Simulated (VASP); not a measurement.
# Si2As in VASP: a series of runs, part 2 of 2

VASP 6.6.1.

### 3 Single point, PBE

Contents of INCAR:

```
PREC = Accurate
ENCUT = 500
EDIFF = 1E-6
ISMEAR = 0
SIGMA = 0.1
LREAL = F
LASPH = T
NELM = 120
ALGO = Normal
ISIF = 2
LWAVE = F
LCHARG = F
GGA = PE
NBANDS = 22
GGA_COMPAT = F
```

Contents of KPOINTS:

```
Automatic mesh
0
Gamma
  6 6 2
```

Contents of POSCAR:

```
Si2As
1.0
    3.7610696486      0.0000000000      0.0000000000
   -1.8805348243      3.2571818611      0.0000000000
    0.0000000000      0.0000000000     11.1289363514
Si As
4 2
Direct
    0.6666666667      0.3333333333      0.0367530896
    0.3333333333      0.6666666667      0.9632469104
    0.3333333333      0.6666666667      0.7506782317
    0.6666666667      0.3333333333      0.2493217683
    0.3333333333      0.6666666667      0.3459469141
    0.6666666667      0.3333333333      0.6540530859
```

Potentials or basis: VASP PAW PBE potentials, release 64 (Si, As).

Command:

```console
cat potpaw_PBE.64/Si/POTCAR potpaw_PBE.64/As/POTCAR > POTCAR
mpirun -np 1 vasp_std > vasp.out
```

OUTCAR:

```text
PREC = Accurate
   ENCUT = 500
   EDIFF = 1E-6
   ISMEAR = 0
   LREAL = F
   LASPH = T
   NELM = 120
   ISIF = 2
   GGA = PE

 ion  position               nearest neighbor table
   1  0.667  0.333  0.037-   2 2.32   2 2.32   2 2.32   4 2.37
   2  0.333  0.667  0.963-   1 2.32   1 2.32   1 2.32   3 2.37
   3  0.333  0.667  0.751-   2 2.37   6 2.42   6 2.42   6 2.42
   4  0.667  0.333  0.249-   1 2.37   5 2.42   5 2.42   5 2.42
   5  0.333  0.667  0.346-   4 2.42   4 2.42   4 2.42
   6  0.667  0.333  0.654-   3 2.42   3 2.42   3 2.42

  LATTYP: Found a hexagonal cell.
 ALAT       =     3.7610696486
 C/A-ratio  =     2.9589817236

  Lattice vectors:

 A1 = (   3.7610696486,   0.0000000000,   0.0000000000)
 A2 = (  -1.8805348243,   3.2571818611,   0.0000000000)
 A3 = (   0.0000000000,   0.0000000000,  11.1289363514)

Analysis of symmetry for initial positions (statically):
=====================================================================
 Subroutine PRICEL returns:
 Original cell was already a primitive cell.

[... 167 lines left out ...]
 E-fermi :   5.0696     XC(G=0):  -9.0461

 val. band max:        4.8161873615   @ k =   0.0000   0.0000   0.5000
 cond. band min:       5.3549437241   @ k =   0.3333   0.0000   0.0000
 fundamental gap:      0.5387563626
 Fermi energy:         5.0695623121

 k-point     1 :       0.0000    0.0000    0.0000
  band No.  band energies     occupation
      1      -8.4010      2.00000
      2      -8.1750      2.00000
      3      -6.6149      2.00000
      4      -2.4937      2.00000
      5      -1.0146      2.00000
      6       2.7982      2.00000
[... 339 lines left out ...]
     21      10.9472      0.00000
     22      11.1351      0.00000

------------------------ aborting loop because EDIFF is reached ----------------------------------------

  FORCE on cell =-STRESS in cart. coord.  units (eV):
  Direction    XX          YY          ZZ          XY          YZ          ZX
  --------------------------------------------------------------------------------------
  -------------------------------------------------------------------------------------
  Total        0.1504417      0.1504417      0.6124591      0.0000000     -0.0000000      0.0000000
  in kB        1.7679569      1.7679569      7.1974833      0.0000000     -0.0000000      0.0000000
  external PRESSURE =       3.5777990 kB  Pullay stress =       0.0000000 kB

 VOLUME and BASIS-vectors are now :
 -----------------------------------------------------------------------------
  energy-cutoff  :      500.00
  volume of cell :      136.33
      direct lattice vectors                 reciprocal lattice vectors
     3.761069649  0.000000000  0.000000000     0.265881808  0.153506934  0.000000000
    -1.880534824  3.257181861  0.000000000     0.000000000  0.307013867  0.000000000
     0.000000000  0.000000000 11.128936351     0.000000000  0.000000000  0.089855847

 POSITION                                       TOTAL-FORCE (eV/Angst)
 -----------------------------------------------------------------------------------
      1.88053      1.08573      0.40902         0.000000      0.000000      0.070736
     -0.00000      2.17145     10.71991        -0.000000     -0.000000     -0.070736
     -0.00000      2.17145      8.35425         0.000000      0.000000      0.087950
      1.88053      1.08573      2.77469         0.000000      0.000000     -0.087950
     -0.00000      2.17145      3.85002        -0.000000      0.000000      0.069141
      1.88053      1.08573      7.27892         0.000000     -0.000000     -0.069141
 -----------------------------------------------------------------------------------
    total drift:                                0.000000     -0.000000      0.000000

  FREE ENERGIE OF THE ION-ELECTRON SYSTEM (eV)
  ---------------------------------------------------
  free  energy   TOTEN  =       -31.1855144572 eV

  energy  without entropy=      -31.1855117544  energy(sigma->0) =      -31.18551311
```

OSZICAR:

```text
N       E                     dE             d eps       ncg     rms          rms(c)
DAV:   1     0.679034057269E+02    0.67903E+02   -0.95961E+03   616   0.932E+02
DAV:   2    -0.260878779388E+02   -0.93991E+02   -0.89470E+02   780   0.145E+02
DAV:   3    -0.315778196397E+02   -0.54899E+01   -0.54247E+01   830   0.339E+01
DAV:   4    -0.316553106004E+02   -0.77491E-01   -0.77379E-01   822   0.469E+00
DAV:   5    -0.316566701547E+02   -0.13596E-02   -0.13594E-02   838   0.626E-01    0.759E+00
DAV:   6    -0.313169391139E+02    0.33973E+00   -0.18623E-01   774   0.253E+00    0.449E+00
DAV:   7    -0.311806721346E+02    0.13627E+00   -0.44766E-01   774   0.346E+00    0.407E-01
DAV:   8    -0.311842923428E+02   -0.36202E-02   -0.66092E-02   710   0.138E+00    0.436E-01
DAV:   9    -0.311850503134E+02   -0.75797E-03   -0.33111E-03   782   0.284E-01    0.255E-01
DAV:  10    -0.311853777819E+02   -0.32747E-03   -0.21410E-03   756   0.241E-01    0.101E-01
DAV:  11    -0.311854809661E+02   -0.10318E-03   -0.39952E-04   868   0.925E-02    0.886E-02
DAV:  12    -0.311855076739E+02   -0.26708E-04   -0.38216E-05   744   0.276E-02    0.165E-01
DAV:  13    -0.311855111761E+02   -0.35021E-05   -0.12500E-04   740   0.560E-02    0.114E-02
DAV:  14    -0.311855140054E+02   -0.28294E-05   -0.16944E-05   764   0.192E-02    0.636E-03
DAV:  15    -0.311855144572E+02   -0.45175E-06   -0.38858E-07   520   0.328E-03
   1 F= -.31185514E+02 E0= -.31185513E+02  d E =-.270284E-05
```

stdout:

```text
POSCAR found type information on POSCAR SiAs
 POSCAR found :  2 types and       6 ions
 scaLAPACK will be used
 LDA part: xc-table for (Slater+PW92), standard interpolation
 POSCAR, INCAR and KPOINTS ok, starting setup
 FFT: planning ... GRIDC
 FFT: planning ... GRID_SOFT
 FFT: planning ... GRID
 WAVECAR not read
 entering main loop
```

Wall time 54 s (1 thread of Intel Xeon (Emerald Rapids), shared host); peak memory 0.24 GiB.

Results:

- Free energy: -31.1855 eV
- Pressure: 0.4 GPa
- Largest force: 0.088 eV/Å
- Band gap on the k mesh: 0.54 eV (least direct gap 0.80 eV)

Forces in eV/Å, atoms in the order of the input:
```
Si   0.000  0.000  0.071
Si   0.000  0.000 -0.071
Si   0.000  0.000  0.088
Si   0.000  0.000 -0.088
As   0.000  0.000  0.069
As   0.000  0.000 -0.069
```

Caveat: this functional lacks dispersion, which binds layers or chains, so the pressure and a relaxed spacing across them are unreliable. A k mesh can miss the band edges.
